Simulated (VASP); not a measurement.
# Te2Mo in VASP: single point with r2SCAN+rVV10

Aim: the single point of Te2Mo with r2SCAN+rVV10.

Program: VASP 6.6.1. These are calculated values, not measurements. Logs are shortened: lines on timing, memory, paths and dates and some standing lists are left out, and cuts for length are marked.

## (1) The cell of the first run

The cell holds a slab with vacuum, 3 atoms: a = 3.451 Å, b = 3.451 Å, c = 21.820 Å, α = 90.00°, β = 90.00°, γ = 120.00°.

## (2) Single point, r2SCAN+rVV10

File POSCAR:

```
Te2Mo
1.0
    3.4506422843      0.0000000000      0.0000000000
   -1.7253211422      2.9883438775      0.0000000000
    0.0000000000      0.0000000000     21.8200000000
Te Mo
2 1
Direct
    0.6666666667      0.3333333333      0.3340005409
    0.6666666667      0.3333333333      0.5015833313
    0.3333333333      0.6666666667      0.4177603933
```

File INCAR.step1:

```
PREC = Accurate
ENCUT = 440
ISMEAR = 0
SIGMA = 0.04
LREAL = False
LASPH = True
NELM = 120
LDIPOL = True
IDIPOL = 3
DIPOL = 0.5 0.5 0.418
NBANDS = 20
GGA = PE
ALGO = Normal
EDIFF = 1E-5
LWAVE = True
LCHARG = False
GGA_COMPAT = False
NELMDL = -8
```

File INCAR.step2:

```
PREC = Accurate
ENCUT = 440
EDIFF = 1E-6
ISMEAR = 0
SIGMA = 0.04
LREAL = False
LASPH = True
NELM = 120
ALGO = Normal
ISIF = 2
LWAVE = False
LCHARG = False
LDIPOL = True
IDIPOL = 3
DIPOL = 0.5 0.5 0.418
METAGGA = R2SCAN
LMIXTAU = True
LUSE_VDW = True
IVDW_NL = 2
BPARAM = 11.95
CPARAM = 0.0093
NBANDS = 20
ISTART = 1
GGA_COMPAT = False
```

File KPOINTS:

```
regular mesh
0
Gamma
  12 12 1
```

Potentials or basis: VASP PAW PBE potentials, release 64 (Te, Mo_sv).

Launch:

```bash
$ cat potpaw_PBE.64/Te/POTCAR potpaw_PBE.64/Mo_sv/POTCAR > POTCAR
$ cp INCAR.step1 INCAR
$ mpirun -np 1 vasp_std > vasp.out
$ cp INCAR.step2 INCAR
$ mpirun -np 1 vasp_std > vasp.out
```

OUTCAR:

```text
PREC = Accurate
   ENCUT = 440
   EDIFF = 1E-6
   ISMEAR = 0
   LREAL = False
   LASPH = True
   NELM = 120
   ISIF = 2
   METAGGA = R2SCAN
   IVDW_NL = 2
   BPARAM = 11.95
   ISTART = 1

 ion  position               nearest neighbor table
   1  0.667  0.333  0.334-   3 2.70   3 2.70   3 2.70   2 3.66
   2  0.667  0.333  0.502-   3 2.70   3 2.70   3 2.70   1 3.66
   3  0.333  0.667  0.418-   1 2.70   1 2.70   1 2.70   2 2.70   2 2.70   2 2.70

  LATTYP: Found a hexagonal cell.
 ALAT       =     3.4506422843
 C/A-ratio  =     6.3234604466

  Lattice vectors:

 A1 = (   3.4506422843,   0.0000000000,   0.0000000000)
 A2 = (  -1.7253211422,   2.9883438775,   0.0000000000)
 A3 = (   0.0000000000,   0.0000000000,  21.8200000000)

Analysis of symmetry for initial positions (statically):
=====================================================================
 Subroutine PRICEL returns:
 Original cell was already a primitive cell.

 Routine SETGRP: Setting up the symmetry group for a
 hexagonal supercell.

 Subroutine GETGRP returns: Found  6 space group operations
 (whereof  6 operations were pure point group operations)
 out of a pool of 24 trial point group operations.

The static configuration has the point symmetry C_3v.

Analysis of symmetry for dynamics (positions and initial velocities):
=====================================================================
 Subroutine PRICEL returns:
 Original cell was already a primitive cell.

 Routine SETGRP: Setting up the symmetry group for a
 hexagonal supercell.

 Subroutine GETGRP returns: Found  6 space group operations
 (whereof  6 operations were pure point group operations)
 out of a pool of 24 trial point group operations.

The dynamic configuration has the point symmetry C_3v.

 Subroutine INISYM returns: Found  6 space group operations
 (whereof  6 operations are pure point group operations),
 and found     1 'primitive' translations

----------------------------------------------------------------------------------------

                                     Primitive cell

  volume of cell :     225.0014

  direct lattice vectors                    reciprocal lattice vectors
     3.450642284  0.000000000  0.000000000     0.289801120  0.167316755  0.000000000
    -1.725321142  2.988343878  0.000000000     0.000000000  0.334633510  0.000000000
     0.000000000  0.000000000 21.820000000     0.000000000  0.000000000  0.045829514

  length of vectors
     3.450642284  3.450642284 21.820000000     0.334633510  0.334633510  0.045829514

  position of ions in fractional coordinates (direct lattice)
     0.666666667  0.333333333  0.334000541
     0.666666667  0.333333333  0.501583331
     0.333333333  0.666666667  0.417760393

  ion indices of the primitive-cell ions
   primitive index   ion index
                 1           1
                 2           2
                 3           3

----------------------------------------------------------------------------------------

 KPOINTS: regular mesh

Automatic generation of k-mesh.
 Grid dimensions read from file:
 generate k-points for:   12   12    1

 Generating k-lattice:

  Cartesian coordinates                     Fractional coordinates (reciprocal lattice)
     0.024150093  0.013943063  0.000000000     0.083333333 -0.000000000  0.000000000
     0.000000000  0.027886126  0.000000000     0.000000000  0.083333333  0.000000000
     0.000000000  0.000000000  0.045829514     0.000000000  0.000000000  1.000000000

  Length of vectors
     0.027886126  0.027886126  0.045829514

  Shift w.r.t. Gamma in fractional coordinates (k-lattice)
     0.000000000  0.000000000  0.000000000

 Subroutine IBZKPT returns following result:
 ===========================================

 Found     19 irreducible k-points:

 Following reciprocal coordinates:
            Coordinates               Weight
  0.000000  0.000000  0.000000      1.000000
  0.083333  0.000000  0.000000      6.000000
  0.166667  0.000000  0.000000      6.000000
  0.250000  0.000000  0.000000      6.000000
  0.333333 -0.000000  0.000000      6.000000
  0.416667 -0.000000  0.000000      6.000000
[... 11 lines left out ...]
  0.333333  0.250000  0.000000     12.000000
  0.333333  0.333333  0.000000      2.000000
   k-points           NKPTS =     19   k-points in BZ     NKDIM =     19   number of bands    NBANDS=     20
   number of dos      NEDOS =    301   number of ions     NIONS =      3
   total plane-waves  NPLWV =  86400
   dimension x,y,z NGX =    24 NGY =   24 NGZ =  150
   dimension x,y,z NGXF=    48 NGYF=   48 NGZF=  300
   ions per type =               2   1
   NGX,Y,Z   is equivalent  to a cutoff of  11.56, 11.56, 11.43 a.u.
   NGXF,Y,Z  is equivalent  to a cutoff of  23.13, 23.13, 22.86 a.u.
 SYSTEM =  unknown system
   PREC   = accura    normal or accurate (medium, high low for compatibility)
   ISTART =      1    job   : 0-new  1-cont  2-samecut
   ICHARG =      0    charge: 1-file 2-atom 10-const
   ISPIN  =      1    spin polarized calculation?
   LNONCOLLINEAR =      F non collinear calculations
   LSORBIT =      F    spin-orbit coupling
   LASPH  =      T    aspherical Exc in radial PAW
   ENCUT  =  440.0 eV  32.34 Ry    5.69 a.u.   5.90  5.90 37.32*2*pi/ulx,y,z
   NELM   =    120;   NELMIN=  2; NELMDL=  0     # of ELM steps
   EDIFF  = 0.1E-05   stopping-criterion for ELM
   LREAL  =      F    real-space projection
   EDIFFG = 0.1E-04   stopping-criterion for IOM
   NSW    =      0    number of steps for IOM
   IBRION =     -1    ionic relax: 0-MD 1-quasi-New 2-CG
   NFREE  =      0    steps in history (QN), initial steepest desc. (CG)
   ISIF   =      2    stress and relaxation
   ISYM   =      2    0-nonsym 1-usesym 2-fastsym
   POTIM  = 0.5000    time-step for ionic-motion
   TEBEG  =    0.0;   TEEND  =   0.0 temperature during run
   PSTRESS=    0.0 pullay stress
   NELECT =      26.0000    total number of electrons
   NUPDOWN=      -1.0000    fix difference up-down
   EMIN   =  10.00;   EMAX   =-10.00  energy-range for DOS
   EFERMI =   0.00;   METHOD = LEGACY
   ISMEAR =     0;   SIGMA  =   0.04  broadening in eV -4-tet -1-fermi 0-gaus
   EFERMI_NEDOS =   21; number of points for ismear=-14 and -15
   IALGO  =     38    algorithm
   IMIX   =      4    mixing-type and parameters
     AMIX     =   0.40;   BMIX     =  1.00
     AMIX_MAG =   1.60;   BMIX_MAG =  1.00
  volume/ion in A,a.u.               =      75.00       506.13
  Fermi-wavevector in a.u.,A,eV,Ry     =   0.797390  1.506849  8.651006  0.635831
  Thomas-Fermi vector in A             =   1.904098
   LORBIT       =      0    0 simple, 1 ext, 2 COOP (PROOUT), +10 PAW based schemes
   METAGGA = R2SCAN    functional components
   LHFCALC =     F    Hartree Fock is set to
   AEXX    =    0.0000 exact exchange contribution
   IVDW_NL    =     2    kernel type
   BPARAM     =11.9500
   IVDW    =     0    specifies the selected vdW correction
   LEPSILON=     F    determine dielectric tensor
   LRPA    =     F    only Hartree local field effects (RPA)
 non-spin polarized calculation
 Gauss-broadening in eV      SIGMA  =   0.04
  energy-cutoff  :      440.00
  volume of cell :      225.00
 maximum number of plane-waves:      4754
 NGX is ok and might be reduce to    24
   NGX = 11   NGY = 11   NGZ = 75

 number of electron      26.0000003 magnetization

 dipolmoment           0.000000      0.000000     -0.000102 electrons x Angstroem

 Free energy of the ion-electron system (eV)
  ---------------------------------------------------
  ext. energy  EPLUGINS =         0.00000000
  ---------------------------------------------------
  free energy    TOTEN  =       -76.95234831 eV

  energy without entropy =      -76.95234831  energy(sigma->0) =      -76.95234831

 E-fermi :  -0.4412     XC(G=0):  -4.0232

 val. band max:       -0.6785656865   @ k =   0.3333   0.3333   0.0000
 cond. band min:       0.6646878455   @ k =   0.2500   0.1667   0.0000
 fundamental gap:      1.3432535320
 Fermi energy:        -0.4412011306

 k-point     1 :       0.0000    0.0000    0.0000
  band No.  band energies     occupation
      1     -63.2398      2.00000
      2     -36.7311      2.00000
      3     -36.5377      2.00000
      4     -36.5377      2.00000
      5     -14.1461      2.00000
      6     -13.1543      2.00000
[... 12 lines left out ...]
     19       4.1763      0.00000
     20       4.7471      0.00000

 k-point     2 :       0.0833    0.0000    0.0000
  band No.  band energies     occupation
      1     -63.2388      2.00000
      2     -36.7284      2.00000
      3     -36.5495      2.00000
      4     -36.5404      2.00000
      5     -14.0345      2.00000
      6     -13.0751      2.00000
[... 12 lines left out ...]
     19       4.3009      0.00000
     20       4.8741      0.00000

 k-point     3 :       0.1667    0.0000    0.0000
  band No.  band energies     occupation
      1     -63.2361      2.00000
      2     -36.7212      2.00000
      3     -36.5817      2.00000
      4     -36.5479      2.00000
      5     -13.7089      2.00000
      6     -12.8442      2.00000
[... 12 lines left out ...]
     19       4.6649      0.00000
     20       5.2086      0.00000

 k-point     4 :       0.2500    0.0000    0.0000
  band No.  band energies     occupation
      1     -63.2325      2.00000
      2     -36.7112      2.00000
      3     -36.6255      2.00000
      4     -36.5581      2.00000
      5     -13.2004      2.00000
      6     -12.4858      2.00000
[... 12 lines left out ...]
     19       5.2354      0.00000
     20       5.7369      0.00000

 k-point     5 :       0.3333   -0.0000    0.0000
  band No.  band energies     occupation
      1     -63.2288      2.00000
      2     -36.7013      2.00000
      3     -36.6689      2.00000
      4     -36.5683      2.00000
      5     -12.5779      2.00000
      6     -12.0560      2.00000
[... 12 lines left out ...]
     19       5.6273      0.00000
     20       5.7918      0.00000

 k-point     6 :       0.4167   -0.0000    0.0000
  band No.  band energies     occupation
      1     -63.2262      2.00000
      2     -36.7004      2.00000
      3     -36.6940      2.00000
      4     -36.5757      2.00000
      5     -11.9929      2.00000
      6     -11.6697      2.00000
[... 12 lines left out ...]
     19       5.6996      0.00000
     20       6.1352      0.00000

 k-point     7 :       0.5000    0.0000    0.0000
  band No.  band energies     occupation
      1     -63.2252      2.00000
      2     -36.7119      2.00000
      3     -36.6914      2.00000
      4     -36.5784      2.00000
      5     -11.7303      2.00000
      6     -11.5054      2.00000
[... 12 lines left out ...]
     19       5.7055      0.00000
     20       6.4583      0.00000
[... 162 lines left out ...]
 k-point    15 :       0.3333    0.1667    0.0000
  band No.  band energies     occupation
      1     -63.2252      2.00000
      2     -36.6914      2.00000
      3     -36.6900      2.00000
      4     -36.6007      2.00000
      5     -11.7988      2.00000
      6     -11.5262      2.00000
[... 12 lines left out ...]
     19       6.5900      0.00000
     20       6.6470      0.00000

 k-point    16 :       0.4167    0.1667    0.0000
  band No.  band energies     occupation
      1     -63.2243      2.00000
      2     -36.6976      2.00000
      3     -36.6891      2.00000
      4     -36.6054      2.00000
      5     -11.5660      2.00000
      6     -11.3768      2.00000
[... 12 lines left out ...]
     19       6.6215      0.00000
     20       6.8497      0.00000

 k-point    17 :       0.2500    0.2500    0.0000
  band No.  band energies     occupation
      1     -63.2252      2.00000
      2     -36.6914      2.00000
      3     -36.6798      2.00000
      4     -36.6111      2.00000
      5     -11.8205      2.00000
      6     -11.5331      2.00000
[... 12 lines left out ...]
     19       6.1568      0.00000
     20       6.7103      0.00000

 k-point    18 :       0.3333    0.2500    0.0000
  band No.  band energies     occupation
      1     -63.2239      2.00000
      2     -36.6878      2.00000
      3     -36.6820      2.00000
      4     -36.6284      2.00000
      5     -11.4712      2.00000
      6     -11.2995      2.00000
[... 12 lines left out ...]
     19       5.7092      0.00000
     20       6.8640      0.00000

 k-point    19 :       0.3333    0.3333    0.0000
  band No.  band energies     occupation
      1     -63.2234      2.00000
      2     -36.6865      2.00000
      3     -36.6692      2.00000
      4     -36.6483      2.00000
      5     -11.3453      2.00000
      6     -11.2107      2.00000
[... 12 lines left out ...]
     19       4.8259      0.00000
     20       7.0637      0.00000

------------------------ aborting loop because EDIFF is reached ----------------------------------------

 vacuum level on the upper side and lower side of the slab       (xc-potential included)         0.078         0.078

  FORCE on cell =-STRESS in cart. coord.  units (eV):
  Direction    XX          YY          ZZ          XY          YZ          ZX
  --------------------------------------------------------------------------------------
  -------------------------------------------------------------------------------------
  Total        2.1217977      2.1217977      0.1311071     -0.0000000     -0.0000000      0.0000000
  in kB       15.1087769     15.1087769      0.9335798     -0.0000000     -0.0000000      0.0000000
  external PRESSURE =      10.3837112 kB  Pullay stress =       0.0000000 kB

 VOLUME and BASIS-vectors are now :
 -----------------------------------------------------------------------------
  energy-cutoff  :      440.00
  volume of cell :      225.00
      direct lattice vectors                 reciprocal lattice vectors
     3.450642284  0.000000000  0.000000000     0.289801120  0.167316755  0.000000000
    -1.725321142  2.988343878  0.000000000     0.000000000  0.334633510  0.000000000
     0.000000000  0.000000000 21.820000000     0.000000000  0.000000000  0.045829514

 POSITION                                       TOTAL-FORCE (eV/Angst)
 -----------------------------------------------------------------------------------
      1.72532      0.99611      7.28789        -0.000000     -0.000000     -0.057388
      1.72532      0.99611     10.94455        -0.000000      0.000000      0.041156
     -0.00000      1.99223      9.11553         0.000000      0.000000      0.016232
 -----------------------------------------------------------------------------------
    total drift:                                0.000000      0.000000      0.000731

  FREE ENERGIE OF THE ION-ELECTRON SYSTEM (eV)
  ---------------------------------------------------
  free  energy   TOTEN  =       -76.9523483115 eV

  energy  without entropy=      -76.9523483115  energy(sigma->0) =      -76.95234831

 vacuum level on the upper side and lower side of the slab         4.389         4.388
```

It took 7.4 min on 1 thread of Intel Xeon Platinum 8488C (Sapphire Rapids), shared host; peak memory 0.64 GiB.

Results:

```
Free energy            : -76.9523 eV
Largest force          : 0.057 eV/Å
Band gap on the k mesh : 1.34 eV (least direct gap 1.41 eV)
```

Forces in eV/Å, atoms in the order of the input:
```
Te   0.000  0.000 -0.057
Te   0.000  0.000  0.041
Mo   0.000  0.000  0.016
```

Levels at points of the mesh, in eV from the valence-band top:
| k point | band 9 | band 10 | band 11 | band 12 | band 13 | band 14 | band 15 | band 16 | band 17 | band 18 |
| --- | --- | --- | --- | --- | --- | --- | --- | --- | --- | --- |
| (0.00, 0.00, 0.00) | -1.66 | -1.66 | -0.83 | -0.83 | -0.75 | 3.53 | 3.53 | 3.83 | 3.83 | 4.57 |
| (0.50, 0.00, 0.00) | -3.61 | -2.43 | -1.99 | -0.88 | -0.18 | 1.73 | 1.99 | 3.59 | 3.99 | 4.37 |

Caveat: the PAW data sets were made with another functional, which shifts forces and pressure a little; spin-orbit coupling is left out, which moves the levels of the heavy elements.
